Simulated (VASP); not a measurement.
# WSe2 in VASP: notebook, part 2 of 2

VASP 6.6.1. Earlier steps stand in the parts before.

### Step 3. Relaxation of cell and atoms, PBEsol

This run uses another cell than the first one.

The input, INCAR:

```
SYSTEM = WSe2
ALGO     = Normal         ! electronic algorithm
DIPOL    = 0.5 0.5 0.293
EDIFF    = 1E-7           ! SCF threshold, eV
EDIFFG   = -0.005         ! ionic threshold
ENCUT    = 500            ! plane-wave cutoff, eV
GGA      = PS             ! functional
GGA_COMPAT= .FALSE.      
IBRION   = 2              ! ionic algorithm
IDIPOL   = 3            
ISIF     = 3              ! what is computed and relaxed
ISMEAR   = -1             ! smearing method
LASPH    = .TRUE.         ! aspherical terms in the spheres
LATTICE_CONSTRAINTS= .TRUE. .TRUE. .FALSE.
LCHARG   = .FALSE.        ! write CHGCAR
LDIPOL   = .TRUE.       
LREAL    = .FALSE.        ! projectors in reciprocal space
LWAVE    = .FALSE.        ! write WAVECAR
NELM     = 120            ! most SCF steps
NELMDL   = -8           
NELMIN   = 4            
NSW      = 80             ! ionic steps
PREC     = Accurate       ! precision mode
SIGMA    = 0.02           ! smearing width, eV
```

The input, KPOINTS:

```
k-points
0
G
  12 12 1
  0 0 0
```

The input, POSCAR:

```
WSe2
1.0
    3.2905584368      0.0000000000      0.0000000000
   -1.6452792184      2.8497071989      0.0000000000
    0.0000000000      0.0000000000     30.7219297216
W Se
1 2
Direct
    0.0000000000      0.0000000000      0.2929503479
    0.3333333333      0.6666666667      0.3490340136
    0.6666666667      0.3333333333      0.2368666822
```

Potentials or basis: VASP PAW PBE potentials, release 64 (W_sv, Se).

Command:

```console
cat potpaw_PBE.64/W_sv/POTCAR potpaw_PBE.64/Se/POTCAR > POTCAR
mpirun -np 1 vasp_std > vasp.out
```

It took 5.4 min on 1 thread of Intel Xeon 6975P-C (Granite Rapids), shared host; peak memory 0.43 GiB.

It converged, with:

| Quantity | Value |
| --- | --- |
| Free energy | -22.4621 eV |
| Relaxed cell | a = 3.225 Å, b = 3.225 Å, c = 30.722 Å, α = 90.00°, β = 90.00°, γ = 120.00° |
| Space group after relaxing (to 0.1 Å) | P-3m1 (No. 164) |
| Energy gained by relaxing | 10.7 meV/atom |
| Ionic steps | 8 |
| Band gap on the k mesh | zero (bands 13 and 14 overlap by 0.34 eV) |

Step by step:
```tsv
step	energy change (eV)	largest force (eV/Å)	pressure (GPa)	volume (Å³)
1	0.0000	0.3292	-0.85	288.08
2	-0.0041	0.6256	1.01	272.41
3	-0.0285	0.1559	0.06	279.75
4	-0.0305	0.1036	0.04	278.67
5	-0.0320	0.0000	0.01	276.58
6	-0.0320	0.0062	0.01	276.70
7	-0.0320	0.0088	-0.02	276.93
8	-0.0320	0.0005	0.00	276.79
```

Final structure:
```
W Se
1.0
     3.22541    0.00000    0.00000
    -1.61271    2.79329    0.00000
     0.00000    0.00000   30.72193
W Se
1 2
Cartesian
  -1.6127 2.7933 9.0000
  0.0000 1.8622 10.7330
  1.6127 0.9311 7.2670
```

Levels at points of the mesh, in eV from the Fermi level:
```csv
k point,band 9,band 10,band 11,band 12,band 13,band 14,band 15,band 16,band 17
"(0.00, 0.00, 0.00)",-3.24,-3.24,-1.51,-0.61,-0.61,0.49,0.49,3.59,3.59
"(0.50, 0.00, 0.00)",-5.04,-3.64,-3.10,-2.46,-1.31,1.76,1.97,3.62,3.67
```

Caveat: the relaxation moved the vacuum too, so the length across it says nothing of the material; the PAW data sets were made with another functional, which shifts forces and pressure a little; spin-orbit coupling is left out, which moves the levels of the heavy elements.

### Step 4. Relaxation of cell and atoms, LDA

This run uses another cell than the first one.

The input, INCAR:

```
PREC = Accurate
ENCUT = 500
EDIFF = 1E-7
ISMEAR = -1
SIGMA = 0.02
LREAL = F
LASPH = T
NELM = 120
ALGO = Normal
ISIF = 3
LWAVE = F
LCHARG = F
LDIPOL = T
IDIPOL = 3
DIPOL = 0.5 0.5 0.293
GGA = CA
IBRION = 2
NSW = 80
EDIFFG = -0.005
GGA_COMPAT = F
NELMIN = 4
NELMDL = -8
LATTICE_CONSTRAINTS = .TRUE. .TRUE. .FALSE.
```

The input, KPOINTS:

```
regular mesh
0
Gamma
  12 12 1
```

POSCAR is that of step 3.

Potentials or basis: VASP PAW LDA potentials, release 64 (W_sv, Se).

Command:

```console
cat potpaw_LDA.64/W_sv/POTCAR potpaw_LDA.64/Se/POTCAR > POTCAR
mpirun -np 1 vasp_std > vasp.out
```

It took 5.4 min on 1 thread of Intel Xeon 6975P-C (Granite Rapids), shared host; peak memory 0.35 GiB.

It converged, with:

* Free energy: -23.3550 eV
* Relaxed cell: a = 3.202 Å, b = 3.202 Å, c = 30.722 Å, α = 90.00°, β = 90.00°, γ = 120.00°
* Space group after relaxing (to 0.1 Å): P-3m1 (No. 164)
* Energy gained by relaxing: 23.2 meV/atom
* Ionic steps: 9
* Band gap on the k mesh: zero (bands 13 and 14 overlap by 0.33 eV)

Step by step:
```tsv
step	energy change (eV)	largest force (eV/Å)	pressure (GPa)	volume (Å³)
1	0.0000	0.5659	-1.32	288.08
2	-0.0006	0.9655	1.70	264.71
3	-0.0653	0.1689	0.06	275.97
4	-0.0653	0.1845	0.09	275.73
5	-0.0678	0.1223	0.07	274.50
6	-0.0694	0.0142	0.03	272.41
7	-0.0694	0.0194	0.04	272.51
8	-0.0694	0.0285	-0.06	273.19
9	-0.0695	0.0005	0.00	272.78
```

Final structure:
```
W Se
1.0
     3.20196    0.00000    0.00000
    -1.60098    2.77297    0.00000
     0.00000    0.00000   30.72193
W Se
1 2
Direct
  0.00000 0.00000 0.29295
  0.33333 0.66667 0.34921
  0.66667 0.33333 0.23669
```

Levels at points of the mesh, in eV from the Fermi level:
```tsv
k point	band 9	band 10	band 11	band 12	band 13	band 14	band 15	band 16	band 17
(0.00, 0.00, 0.00)	-3.26	-3.26	-1.57	-0.61	-0.61	0.57	0.57	3.68	3.68
(0.50, 0.00, 0.00)	-5.08	-3.66	-3.05	-2.50	-1.25	1.82	1.98	3.69	3.78
```

Caveat: the relaxation moved the vacuum too, so the length across it says nothing of the material; spin-orbit coupling is left out, which moves the levels of the heavy elements.

### Step 5. Relaxation of cell and atoms, r2SCAN

This run uses another cell than the first one.

POSCAR is that of step 4.

The input, INCAR.step1:

```
SYSTEM = WSe2
  PREC = Accurate
  ENCUT = 550
  ISMEAR = -1
  SIGMA = 0.02
  LREAL = .FALSE.
  LASPH = .TRUE.
  NELM = 120
  LDIPOL = .TRUE.
  IDIPOL = 3
  DIPOL = 0.5 0.5 0.293
  GGA = PE
  ALGO = Normal
  EDIFF = 1E-5
  LWAVE = .TRUE.
  LCHARG = .FALSE.
  GGA_COMPAT = .FALSE.
  IBRION = 2
  ISIF = 3
  EDIFFG = -0.005
  NELMIN = 4
  NSW = 100
  NELMDL = -8
  LATTICE_CONSTRAINTS = .TRUE. .TRUE. .FALSE.
```

The input, INCAR.step2:

```
SYSTEM = WSe2
  PREC = Accurate
  ENCUT = 550
  EDIFF = 1E-7
  ISMEAR = -1
  SIGMA = 0.02
  LREAL = .FALSE.
  LASPH = .TRUE.
  NELM = 120
  ALGO = Normal
  ISIF = 3
  LWAVE = .FALSE.
  LCHARG = .FALSE.
  LDIPOL = .TRUE.
  IDIPOL = 3
  DIPOL = 0.5 0.5 0.293
  METAGGA = R2SCAN
  LMIXTAU = .TRUE.
  IBRION = 2
  NSW = 80
  EDIFFG = -0.005
  ISTART = 1
  GGA_COMPAT = .FALSE.
  NELMIN = 4
  LATTICE_CONSTRAINTS = .TRUE. .TRUE. .FALSE.
```

The input, KPOINTS:

```
regular mesh
0
G
  12 12 1
  0 0 0
```

Potentials or basis: VASP PAW PBE potentials, release 64 (W_sv, Se).

Command:

```console
cat potpaw_PBE.64/W_sv/POTCAR potpaw_PBE.64/Se/POTCAR > POTCAR
cp INCAR.step1 INCAR
mpirun -np 1 vasp_std > vasp.out
cp INCAR.step2 INCAR
mpirun -np 1 vasp_std > vasp.out
```

It took 62 min on 1 thread of Intel Xeon 6975P-C (Granite Rapids), shared host; peak memory 0.66 GiB.

Results (log left out):

* Free energy: -80.8830 eV
* Relaxed cell: a = 3.330 Å, b = 3.330 Å, c = 30.722 Å, α = 90.00°, β = 90.00°, γ = 120.00°
* Space group after relaxing (to 0.1 Å): P-3m1 (No. 164)
* Energy gained by relaxing: 4.9 meV/atom
* Ionic steps: 7
* Band gap on the k mesh: zero (bands 13 and 14 overlap by 0.65 eV)

The path:
```csv
step,energy change (eV),largest force (eV/Å),pressure (GPa),volume (Å³)
1,0.0000,0.3406,-0.32,288.08
2,-0.0041,0.0103,0.22,285.49
3,-0.0050,0.0927,0.06,286.24
4,-0.0085,0.0695,0.04,288.36
5,-0.0147,0.0089,0.00,294.44
6,-0.0148,0.0085,0.00,295.40
7,-0.0147,0.0014,0.00,295.01
```

Final structure:
```
CELL_PARAMETERS angstrom
3.32986 0.00000 0.00000
-1.66493 2.88374 0.00000
0.00000 0.00000 30.72193
ATOMIC_POSITIONS crystal
W 0.00000 0.00000 0.29295
Se 0.33333 0.66667 0.34743
Se 0.66667 0.33333 0.23847
```

Levels at points of the mesh, in eV from the Fermi level:
```
           k point  band 10  band 11  band 12  band 13  band 14  band 15  band 16  band 17
(0.00, 0.00, 0.00)    -3.40    -1.13    -0.87    -0.87    -0.14    -0.14     3.53     3.53
(0.50, 0.00, 0.00)    -4.15    -3.39    -2.27    -1.85     1.28     1.93     3.66     3.68
```

Caveat: the relaxation moved the vacuum too, so the length across it says nothing of the material; the PAW data sets were made with another functional, which shifts forces and pressure a little; spin-orbit coupling is left out, which moves the levels of the heavy elements.

### Step 6. Summary

```csv
level,potentials or basis,cell,k mesh,cutoff (eV),gap on the mesh (eV),relaxed volume (Å³/atom)
PBE,"VASP PAW PBE potentials, release 64 (W_sv, Se)","relaxed from a = 4.259, b = 4.259, c = 18.000 Å, angles 90.0, 90.0, 120.0°, 3 atoms, atomic positions A",6 × 6 × 1,500,none,56.32
PBEsol,"VASP PAW PBE potentials, release 64 (W_sv, Se)","relaxed from a = 3.291, b = 3.291, c = 30.722 Å, angles 90.0, 90.0, 120.0°, 3 atoms, atomic positions B",12 × 12 × 1,500,none,92.26
LDA,"VASP PAW LDA potentials, release 64 (W_sv, Se)","relaxed from a = 3.291, b = 3.291, c = 30.722 Å, angles 90.0, 90.0, 120.0°, 3 atoms, atomic positions B",12 × 12 × 1,500,none,90.93
r2SCAN,"VASP PAW PBE potentials, release 64 (W_sv, Se)","relaxed from a = 3.291, b = 3.291, c = 30.722 Å, angles 90.0, 90.0, 120.0°, 3 atoms, atomic positions B",12 × 12 × 1,550,none,98.34
```

Alike in all rows: task relaxation of cell and atoms; no spin polarisation; smearing fermi-dirac 0.02 eV.

Caveats: the relaxation moved the vacuum too, so the length across it says nothing of the material; spin-orbit coupling is left out, which moves the levels of the heavy elements; the PAW data sets were made with another functional, which shifts forces and pressure a little (at least some runs); the volume moved by over 15 % at a fixed basis, so the end points are rough (at least some runs).

Total energies depend on the potentials used, so only differences within one code and one set of settings carry meaning.
